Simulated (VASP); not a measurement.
# Li3Mg (Fm-3m) in VASP: a series of runs, part 2 of 2

VASP 6.6.1. The steps go on from the part before.

## Step 3: Relaxation of cell and atoms, LDA

This run uses another cell than the first one, of 20.16 Å³/atom.

INCAR reads:

```
PREC = Accurate
ENCUT = 750
EDIFF = 1E-7
ISMEAR = 0
SIGMA = 0.1
LREAL = False
LASPH = True
NELM = 120
ALGO = Normal
ISIF = 3
LWAVE = False
LCHARG = False
GGA = CA
IBRION = 2
NSW = 80
EDIFFG = -0.02
GGA_COMPAT = False
NELMIN = 4
```

KPOINTS reads:

```
Automatic mesh
0
Gamma
  6 6 6
```

POSCAR reads:

```
Li3Mg
1.0
    0.0000000000      3.4288777400      3.4288777400
    3.4288777400      0.0000000000      3.4288777400
    3.4288777400      3.4288777400      0.0000000000
Li Mg
3 1
Direct
    0.2500000000      0.2500000000      0.2500000000
    0.5000000000      0.5000000000      0.5000000000
    0.7500000000      0.7500000000      0.7500000000
    0.0000000000      0.0000000000      0.0000000000
```

Potentials or basis: VASP PAW LDA potentials, release 64 (Li_sv, Mg).

Run with:

```
$ cat potpaw_LDA.64/Li_sv/POTCAR potpaw_LDA.64/Mg/POTCAR > POTCAR
$ mpirun -np 1 vasp_std > vasp.out
```

OUTCAR:

```text
PREC = Accurate
   ENCUT = 750
   EDIFF = 1E-7
   ISMEAR = 0
   LREAL = False
   LASPH = True
   NELM = 120
   ISIF = 3
   GGA = CA
   IBRION = 2
   NSW = 80
   EDIFFG = -0.02
   NELMIN = 4

 ion  position               nearest neighbor table
   1  0.250  0.250  0.250-   4 2.97   4 2.97   4 2.97   4 2.97
   2  0.500  0.500  0.500-
   3  0.750  0.750  0.750-   4 2.97   4 2.97   4 2.97   4 2.97
   4  0.000  0.000  0.000-   3 2.97   3 2.97   3 2.97   1 2.97   3 2.97   1 2.97   1 2.97   1 2.97

  LATTYP: Found a face centered cubic cell.
 ALAT       =     6.8577554800

  Lattice vectors:

 A1 = (   0.0000000000,   3.4288777400,   3.4288777400)
 A2 = (   3.4288777400,   0.0000000000,   3.4288777400)
 A3 = (   3.4288777400,   3.4288777400,   0.0000000000)

Analysis of symmetry for initial positions (statically):
=====================================================================
 Subroutine PRICEL returns:
 Original cell was already a primitive cell.

 Routine SETGRP: Setting up the symmetry group for a
 face centered cubic supercell.

 Subroutine GETGRP returns: Found 48 space group operations
 (whereof 48 operations were pure point group operations)
 out of a pool of 48 trial point group operations.

The static configuration has the point symmetry O_h .

Analysis of symmetry for dynamics (positions and initial velocities):
=====================================================================
 Subroutine PRICEL returns:
 Original cell was already a primitive cell.

 Routine SETGRP: Setting up the symmetry group for a
 face centered cubic supercell.

 Subroutine GETGRP returns: Found 48 space group operations
 (whereof 48 operations were pure point group operations)
 out of a pool of 48 trial point group operations.

The dynamic configuration has the point symmetry O_h .

[... 99 lines left out ...]
   ISIF   =      3    stress and relaxation
   ISYM   =      2    0-nonsym 1-usesym 2-fastsym
   POTIM  = 0.5000    time-step for ionic-motion
   TEBEG  =    0.0;   TEEND  =   0.0 temperature during run
   PSTRESS=    0.0 pullay stress
   NELECT =      11.0000    total number of electrons
   NUPDOWN=      -1.0000    fix difference up-down
   EMIN   =  10.00;   EMAX   =-10.00  energy-range for DOS
   EFERMI =   0.00;   METHOD = LEGACY
   ISMEAR =     0;   SIGMA  =   0.10  broadening in eV -4-tet -1-fermi 0-gaus
   EFERMI_NEDOS =   21; number of points for ismear=-14 and -15
   IALGO  =     38    algorithm
   IMIX   =      4    mixing-type and parameters
     AMIX     =   0.40;   BMIX     =  1.00
     AMIX_MAG =   1.60;   BMIX_MAG =  1.00
  volume/ion in A,a.u.               =      20.16       136.03
  Fermi-wavevector in a.u.,A,eV,Ry     =   0.842773  1.592609  9.663750  0.710266
  Thomas-Fermi vector in A             =   1.957533
   LORBIT       =      0    0 simple, 1 ext, 2 COOP (PROOUT), +10 PAW based schemes
   GGA     = CA    functional components
   LHFCALC =     F    Hartree Fock is set to
   AEXX    =    0.0000 exact exchange contribution
   IVDW    =     0    specifies the selected vdW correction
   LEPSILON=     F    determine dielectric tensor
   LRPA    =     F    only Hartree local field effects (RPA)
 conjugate gradient relaxation of ions
 non-spin polarized calculation
 Gauss-broadening in eV      SIGMA  =   0.10
  energy-cutoff  :      750.00
  volume of cell :       80.63
 maximum number of plane-waves:      3812
 NGX is ok and might be reduce to    48

--------------------------------------- Ionic step        1  -------------------------------------------

 number of electron      11.0000003 magnetization

 Free energy of the ion-electron system (eV)
  ---------------------------------------------------
  ext. energy  EPLUGINS =         0.00000000
  ---------------------------------------------------
  free energy    TOTEN  =        -8.11724704 eV

  energy without entropy =       -8.11182139  energy(sigma->0) =       -8.11453422

------------------------ aborting loop because EDIFF is reached ----------------------------------------

  FORCE on cell =-STRESS in cart. coord.  units (eV):
  Direction    XX          YY          ZZ          XY          YZ          ZX
  --------------------------------------------------------------------------------------
  -------------------------------------------------------------------------------------
  Total       -0.6911179     -0.6911179     -0.6911179     -0.0000000     -0.0000000     -0.0000000
  in kB      -13.7333573    -13.7333573    -13.7333573     -0.0000000     -0.0000000     -0.0000000
  external PRESSURE =     -13.7333573 kB  Pullay stress =       0.0000000 kB
[... 63 lines left out ...]
--------------------------------------- Ionic step        3  -------------------------------------------

 number of electron      11.0000000 magnetization

 Free energy of the ion-electron system (eV)
  ---------------------------------------------------
  ext. energy  EPLUGINS =         0.00000000
  ---------------------------------------------------
  free energy    TOTEN  =        -8.14242766 eV

  energy without entropy =       -8.13716333  energy(sigma->0) =       -8.13979549

 E-fermi :   1.3735     XC(G=0):  -7.8835

 val. band max:        1.2419125620   @ k =  -0.3333   0.3333   0.1667
 cond. band min:       1.4497828116   @ k =   0.5000   0.3333   0.0000
 fundamental gap:      0.2078702496
 Fermi energy:         1.3735404612

 k-point     1 :       0.0000    0.0000    0.0000
  band No.  band energies     occupation
      1     -43.9622      2.00000
      2     -43.9053      2.00000
      3     -43.9037      2.00000
      4      -3.3933      2.00000
      5       4.2676      0.00000
      6       4.2676      0.00000
      7       4.2676      0.00000
      8       4.5078      0.00000
      9       4.5078      0.00000
[... 209 lines left out ...]
  FREE ENERGIE OF THE ION-ELECTRON SYSTEM (eV)
  ---------------------------------------------------
  free  energy   TOTEN  =        -8.1424276578 eV

  energy  without entropy=       -8.1371633311  energy(sigma->0) =       -8.13979549

 reached required accuracy - stopping structural energy minimisation
```

OSZICAR:

```text
N       E                     dE             d eps       ncg     rms          rms(c)
DAV:   1     0.223339188182E+02    0.22334E+02   -0.66316E+03   288   0.136E+03
DAV:   2    -0.303953317168E+00   -0.22638E+02   -0.22099E+02   321   0.167E+02
DAV:   3    -0.791422746340E+01   -0.76103E+01   -0.75652E+01   549   0.634E+01
[... 23 lines left out ...]
DAV:   4    -0.814242121184E+01    0.59956E-04   -0.14143E-03   308   0.493E-01    0.296E-02
DAV:   5    -0.814243438659E+01   -0.13175E-04   -0.20643E-04   422   0.129E-01    0.266E-02
DAV:   6    -0.814242763170E+01    0.67549E-05   -0.16892E-05   434   0.425E-02    0.418E-03
DAV:   7    -0.814242772649E+01   -0.94788E-07   -0.27332E-06   388   0.156E-02    0.303E-03
DAV:   8    -0.814242765784E+01    0.68653E-07   -0.12168E-07   195   0.372E-03
   3 F= -.81424277E+01 E0= -.81397955E+01  d E =-.251806E-01
```

CONTCAR:

```text
Li3Mg
   1.00000000000000
    -0.0000000000000000    3.3541705187475217    3.3541705187475217
     3.3541705187475217   -0.0000000000000000    3.3541705187475217
     3.3541705187475217    3.3541705187475217   -0.0000000000000000
  Li              Mg
     3     1
Direct
     0.2500000000000000    0.2500000000000000    0.2500000000000000
     0.5000000000000000    0.5000000000000000    0.5000000000000000
     0.7500000000000000    0.7500000000000000    0.7500000000000000
     0.0000000000000000    0.0000000000000000    0.0000000000000000

  0.00000000E+00  0.00000000E+00  0.00000000E+00
  0.00000000E+00  0.00000000E+00  0.00000000E+00
  0.00000000E+00  0.00000000E+00  0.00000000E+00
  0.00000000E+00  0.00000000E+00  0.00000000E+00
```

Wall time 76 s (1 thread of Intel Xeon 8481C, shared host); peak memory 0.27 GiB.

Results:

```yaml
Free_energy: -8.1424 eV
Relaxed_volume: 18.87 Å³/atom
Relaxed_cell: a = 4.744 Å, b = 4.744 Å, c = 4.744 Å, α = 60.00°, β = 60.00°, γ = 60.00°
Space_group_after_relaxing_to_0.1_Å: Fm-3m (No. 225)
Energy_gained_by_relaxing: 6.3 meV/atom
Ionic_steps: 3
Pressure_after_relaxing: -0.1 GPa
Band_gap_on_the_k_mesh: zero (an odd number of electrons rules out a gap without spin polarisation)
```

Step by step:
```csv
step,energy change (eV),largest force (eV/Å),pressure (GPa),volume (Å³)
1,0.0000,0.0000,-1.37,80.63
2,-0.0145,0.0000,-0.94,78.63
3,-0.0252,0.0000,-0.12,75.47
```

Final structure:
```
Li Mg
1.0
     0.00000    3.35417    3.35417
     3.35417    0.00000    3.35417
     3.35417    3.35417    0.00000
Li Mg
3 1
Direct
  0.25000 0.25000 0.25000
  0.50000 0.50000 0.50000
  0.75000 0.75000 0.75000
  0.00000 0.00000 0.00000
```

The gap in the log of VASP goes by the Fermi energy; the results here count the filled bands.